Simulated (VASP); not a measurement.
# K2PtC6N6 (P-31m) in VASP: electric field gradients with PBEsol

Aim: the electric field gradients of K2PtC6N6 with PBEsol.

Everything below comes from runs of VASP 6.6.1. Logs are shortened: lines on timing, memory, paths and dates and some standing lists are left out, and cuts for length are marked.

## 1. The cell of the first run

Symmetry: P-31m, No. 162, trigonal system. The conventional cell has a = 7.393 Å, b = 7.393 Å, c = 6.661 Å, α = 90.00°, β = 90.00°, γ = 120.00°. Within 3.7 Å of K (site symmetry 32) lie 6 N at 2.83 Å and 6 C at 3.67 Å. Pt (site symmetry -3m) has 6 C at 2.02 Å within 2.7 Å. C (site symmetry m) has 1 N at 1.16 Å within 1.6 Å. Within 1.6 Å of N (site symmetry m) lie 1 C at 1.16 Å.

## 2. Electric field gradients, PBEsol

INCAR

```
ALGO = Normal
EDIFF = 1E-8
ENCUT = 520
GGA = PS
ISIF = 2
ISMEAR = -1
LASPH = T
LCHARG = F
LEFG = T
LREAL = Auto
LWAVE = F
NBANDS = 54
NELM = 60
PREC = Accurate
SIGMA = 0.05
```

KPOINTS

```
k-points
0
Gamma
  5 5 5
```

POSCAR

```
K2PtC6N6
1.0
    7.3927988720      0.0000000000      0.0000000000
   -3.6963994360      6.4023516282      0.0000000000
    0.0000000000      0.0000000000      6.6613000000
K Pt C N
2 1 6 6
Direct
    0.3333333333      0.6666666667      0.5000000000
    0.6666666667      0.3333333333      0.5000000000
    0.0000000000      0.0000000000      0.0000000000
    0.2230062416      0.2230062416      0.1739738714
    0.7769937584      0.0000000000      0.1739738714
    0.0000000000      0.7769937584      0.1739738714
    0.7769937584      0.7769937584      0.8260261286
    0.0000000000      0.2230062416      0.8260261286
    0.2230062416      0.0000000000      0.8260261286
    0.3513219900      0.3513219900      0.2750804217
    0.6486780100      0.0000000000      0.2750804217
    0.0000000000      0.6486780100      0.2750804217
    0.6486780100      0.6486780100      0.7249195783
    0.0000000000      0.3513219900      0.7249195783
    0.3513219900      0.0000000000      0.7249195783
```

Potentials or basis: VASP PAW PBE potentials, release 64 (K_sv, Pt, C, N).

Started as:

```
cat potpaw_PBE.64/K_sv/POTCAR potpaw_PBE.64/Pt/POTCAR potpaw_PBE.64/C/POTCAR potpaw_PBE.64/N/POTCAR > POTCAR
mpirun -np 1 vasp_std > vasp.out
```

OUTCAR:

```text
EDIFF = 1E-8
   ENCUT = 520
   GGA = PS
   ISIF = 2
   ISMEAR = -1
   LASPH = T
   LREAL = Auto
   NELM = 60
   PREC = Accurate

 ion  position               nearest neighbor table
   1  0.333  0.667  0.500-
   2  0.667  0.333  0.500-
   3  0.000  0.000  0.000-   4 2.02   6 2.02   7 2.02   8 2.02   5 2.02   9 2.02
   4  0.223  0.223  0.174-  10 1.16   3 2.02
   5  0.777  0.000  0.174-  11 1.16   3 2.02
   6  0.000  0.777  0.174-  12 1.16   3 2.02
   7  0.777  0.777  0.826-  13 1.16   3 2.02
   8  0.000  0.223  0.826-  14 1.16   3 2.02
   9  0.223  0.000  0.826-  15 1.16   3 2.02
  10  0.351  0.351  0.275-   4 1.16
  11  0.649  0.000  0.275-   5 1.16
  12  0.000  0.649  0.275-   6 1.16
  13  0.649  0.649  0.725-   7 1.16
  14  0.000  0.351  0.725-   8 1.16
  15  0.351  0.000  0.725-   9 1.16

  LATTYP: Found a hexagonal cell.
 ALAT       =     7.3927988720
 C/A-ratio  =     0.9010525128

  Lattice vectors:

 A1 = (   7.3927988720,   0.0000000000,   0.0000000000)
 A2 = (  -3.6963994360,   6.4023516282,   0.0000000000)
 A3 = (   0.0000000000,   0.0000000000,   6.6613000000)

Analysis of symmetry for initial positions (statically):
=====================================================================
 Subroutine PRICEL returns:
 Original cell was already a primitive cell.

 Routine SETGRP: Setting up the symmetry group for a
 hexagonal supercell.

 Subroutine GETGRP returns: Found 12 space group operations
 (whereof 12 operations were pure point group operations)
 out of a pool of 24 trial point group operations.

The static configuration has the point symmetry D_3d.

Analysis of symmetry for dynamics (positions and initial velocities):
=====================================================================
 Subroutine PRICEL returns:
 Original cell was already a primitive cell.

 Routine SETGRP: Setting up the symmetry group for a
 hexagonal supercell.

 Subroutine GETGRP returns: Found 12 space group operations
 (whereof 12 operations were pure point group operations)
 out of a pool of 24 trial point group operations.

The dynamic configuration has the point symmetry D_3d.

[... 1259 lines left out ...]
     -0.00000      4.26823      3.33065         0.000000      0.000000      0.000000
      3.69640      2.13412      3.33065         0.000000      0.000000      0.000000
      0.00000      0.00000      0.00000        -0.000000      0.000000      0.000000
      0.82432      1.42776      1.15889        -0.287433     -0.497848     -0.397697
      5.74416      0.00000      1.15889         0.574866      0.000000     -0.397697
     -2.87208      4.97459      1.15889        -0.287433      0.497848     -0.397697
      2.87208      4.97459      5.50241         0.287433      0.497848      0.397697
     -0.82432      1.42776      5.50241         0.287433     -0.497848      0.397697
      1.64864      0.00000      5.50241        -0.574866      0.000000      0.397697
      1.29863      2.24929      1.83239         0.148535      0.257269      0.238879
      4.79555      0.00000      1.83239        -0.297069      0.000000      0.238879
     -2.39777      4.15306      1.83239         0.148535     -0.257269      0.238879
      2.39777      4.15306      4.82891        -0.148535     -0.257269     -0.238879
     -1.29863      2.24929      4.82891        -0.148535      0.257269     -0.238879
      2.59725      0.00000      4.82891         0.297069      0.000000     -0.238879
 -----------------------------------------------------------------------------------
    total drift:                                0.000000     -0.000000      0.000000

  FREE ENERGIE OF THE ION-ELECTRON SYSTEM (eV)
  ---------------------------------------------------
  free  energy   TOTEN  =      -117.4903756562 eV

  energy  without entropy=     -117.4903756562  energy(sigma->0) =     -117.49037566

 Electric field gradients (V/A^2)
---------------------------------------------------------------------
 ion       V_xx      V_yy      V_zz      V_xy      V_xz      V_yz
---------------------------------------------------------------------
   1      -3.587    -3.587     7.173    -0.000    -0.000    -0.000
   2      -3.587    -3.587     7.173    -0.000    -0.000    -0.000
   3       0.341     0.341    -0.682    -0.001     0.000     0.000
   4      14.163   -12.734    -1.429   -23.294   -18.016   -31.205
   5     -26.182    27.611    -1.429    -0.001    36.032     0.000
   6      14.163   -12.734    -1.429    23.293   -18.016    31.205
   7      14.163   -12.734    -1.429   -23.294   -18.016   -31.205
   8      14.163   -12.734    -1.429    23.293   -18.016    31.205
   9     -26.182    27.611    -1.429    -0.001    36.032     0.000
  10      20.683   -20.166    -0.517   -35.376   -29.227   -50.622
  11     -40.589    41.107    -0.517    -0.000    58.454    -0.000
  12      20.683   -20.166    -0.517    35.375   -29.227    50.622
  13      20.683   -20.166    -0.517   -35.376   -29.227   -50.622
  14      20.683   -20.166    -0.517    35.375   -29.227    50.622
  15     -40.589    41.107    -0.517    -0.000    58.454    -0.000
---------------------------------------------------------------------

 Electric field gradients after diagonalization (V/A^2)
 (convention: |V_zz| > |V_xx| > |V_yy|)
----------------------------------------------------------------------
 ion       V_xx      V_yy      V_zz     asymmetry (V_yy - V_xx)/ V_zz
----------------------------------------------------------------------
   1      -3.587    -3.587     7.173       0.000
   2      -3.587    -3.587     7.173       0.000
   3       0.342     0.340    -0.682       0.002
   4      27.612    24.293   -51.905       0.064
   5      27.611    24.293   -51.904       0.064
   6      27.611    24.293   -51.904       0.064
   7      27.612    24.293   -51.905       0.064
   8      27.611    24.293   -51.904       0.064
   9      27.611    24.293   -51.904       0.064
  10      41.239    41.108   -82.346       0.002
  11      41.239    41.107   -82.346       0.002
  12      41.239    41.107   -82.346       0.002
  13      41.239    41.108   -82.346       0.002
  14      41.239    41.107   -82.346       0.002
  15      41.239    41.107   -82.346       0.002
----------------------------------------------------------------------

           NMR quadrupolar parameters

 Cq : quadrupolar parameter    Cq=e*Q*V_zz/h
 eta: asymmetry parameters     (V_yy - V_xx)/ V_zz
 Q  : nuclear electric quadrupole moment in mb (millibarn)
----------------------------------------------------------------------
 ion       Cq(MHz)       eta       Q (mb)
----------------------------------------------------------------------
   1       0.017       0.000       1.000
   2       0.017       0.000       1.000
   3      -0.002       0.002       1.000
   4      -0.126       0.064       1.000
   5      -0.126       0.064       1.000
   6      -0.126       0.064       1.000
   7      -0.126       0.064       1.000
   8      -0.126       0.064       1.000
   9      -0.126       0.064       1.000
  10      -0.199       0.002       1.000
  11      -0.199       0.002       1.000
  12      -0.199       0.002       1.000
  13      -0.199       0.002       1.000
  14      -0.199       0.002       1.000
  15      -0.199       0.002       1.000
----------------------------------------------------------------------
```

OSZICAR:

```text
N       E                     dE             d eps       ncg     rms          rms(c)
DAV:   1     0.557802632094E+03    0.55780E+03   -0.37911E+04  2052   0.132E+03
DAV:   2    -0.766535921608E+02   -0.63446E+03   -0.61693E+03  2754   0.328E+02
DAV:   3    -0.134031260003E+03   -0.57378E+02   -0.56993E+02  2752   0.971E+01
[... 11 lines left out ...]
DAV:  15    -0.117490374585E+03   -0.27053E-04   -0.28351E-05  2400   0.234E-02    0.281E-03
DAV:  16    -0.117490375167E+03   -0.58239E-06   -0.11889E-06  3296   0.389E-03    0.164E-03
DAV:  17    -0.117490375511E+03   -0.34371E-06   -0.20258E-07  2488   0.197E-03    0.683E-04
DAV:  18    -0.117490375644E+03   -0.13305E-06   -0.67967E-08  2288   0.113E-03    0.211E-04
DAV:  19    -0.117490375660E+03   -0.16308E-07   -0.47769E-09  1776   0.338E-04    0.144E-04
DAV:  20    -0.117490375656E+03    0.39681E-08   -0.12169E-09  1536   0.150E-04
   1 F= -.11749038E+03 E0= -.11749038E+03  d E =-.357196E-10
```

stdout:

```text
POSCAR found type information on POSCAR K PtC N
 POSCAR found :  4 types and      15 ions
 scaLAPACK will be used
 -----------------------------------------------------------------------------
|                                                                             |
|                                                                             |
|     You enforced a specific xc type in the INCAR file but a different       |
|     I HOPE YOU KNOW WHAT YOU ARE DOING!                                     |
|                                                                             |
 -----------------------------------------------------------------------------

 LDA part: xc-table for (Slater+PW92), standard interpolation
 POSCAR, INCAR and KPOINTS ok, starting setup
 FFT: planning ... GRIDC
 FFT: planning ... GRID_SOFT
 FFT: planning ... GRID
 WAVECAR not read
 entering main loop
ion   1

ion   2

ion   3
[... 90 lines left out ...]
     0.0000281   -40.8689146   -58.6353501     0.3566603    33.8531352   -23.5956789
     0.0000381   -40.8689109   -58.6353448     0.3566603    33.8531321   -23.5956767
     0.0000517   -40.8689046   -58.6353359     0.3566602    33.8531269   -23.5956731
     0.0000701   -40.8688943   -58.6353212     0.3566601    33.8531185   -23.5956671

ion  15
```

Run time: 4.2 min. Hardware: 1 thread of Intel Xeon 6975P-C (Granite Rapids), shared host; peak memory 0.51 GiB.

What came out:

```yaml
Free_energy: -117.4904 eV
Pressure: 0.0 GPa
Largest_force: 0.699 eV/Å
Band_gap_on_the_k_mesh: 5.67 eV (least direct gap 5.68 eV)
Largest_electric_field_gradient_by_atom: K +7.2; Pt -0.7; C -51.9; N -82.3 V/Å²
```

Forces on the atoms (eV/Å):
```
K    0.000  0.000  0.000
K    0.000  0.000  0.000
Pt   0.000  0.000  0.000
C   -0.287 -0.498 -0.398
C    0.575  0.000 -0.398
C   -0.287  0.498 -0.398
C    0.287  0.498  0.398
C    0.287 -0.498  0.398
C   -0.575  0.000  0.398
N    0.149  0.257  0.239
N   -0.297  0.000  0.239
N    0.149 -0.257  0.239
N   -0.149 -0.257 -0.239
N   -0.149  0.257 -0.239
N    0.297  0.000 -0.239
```

Levels at points of the mesh, in eV from the valence-band top:
| k point | band 37 | band 38 | band 39 | band 40 | band 41 | band 42 | band 43 | band 44 | band 45 | band 46 |
| --- | --- | --- | --- | --- | --- | --- | --- | --- | --- | --- |
| (0.00, 0.00, 0.00) | -0.37 | -0.30 | -0.22 | -0.17 | -0.17 | 5.78 | 5.78 | 6.82 | 6.82 | 6.83 |

Electric field gradients, principal values (V/Å²):
| atom | least | middle | greatest (by size) |
| --- | --- | --- | --- |
| 1 K | -3.587 | -3.587 | 7.173 |
| 2 K | -3.587 | -3.587 | 7.173 |
| 3 Pt | 0.340 | 0.342 | -0.682 |
| 4 C | 24.293 | 27.612 | -51.905 |
| 5 C | 24.293 | 27.611 | -51.904 |
| 6 C | 24.293 | 27.611 | -51.904 |
| 7 C | 24.293 | 27.612 | -51.905 |
| 8 C | 24.293 | 27.611 | -51.904 |
| 9 C | 24.293 | 27.611 | -51.904 |
| 10 N | 41.108 | 41.239 | -82.346 |
| 11 N | 41.107 | 41.239 | -82.346 |
| 12 N | 41.107 | 41.239 | -82.346 |
| 13 N | 41.108 | 41.239 | -82.346 |
| 14 N | 41.107 | 41.239 | -82.346 |
| 15 N | 41.107 | 41.239 | -82.346 |

Caveat: without QUAD_EFG the Cq values of the log hold for a quadrupole moment of 1 mb, not for the nuclei; the PAW data sets were made with another functional, which shifts forces and pressure a little; spin-orbit coupling is left out, which moves the levels of the heavy elements; an odd mesh through Γ misses points on the zone boundary, where band edges can lie.
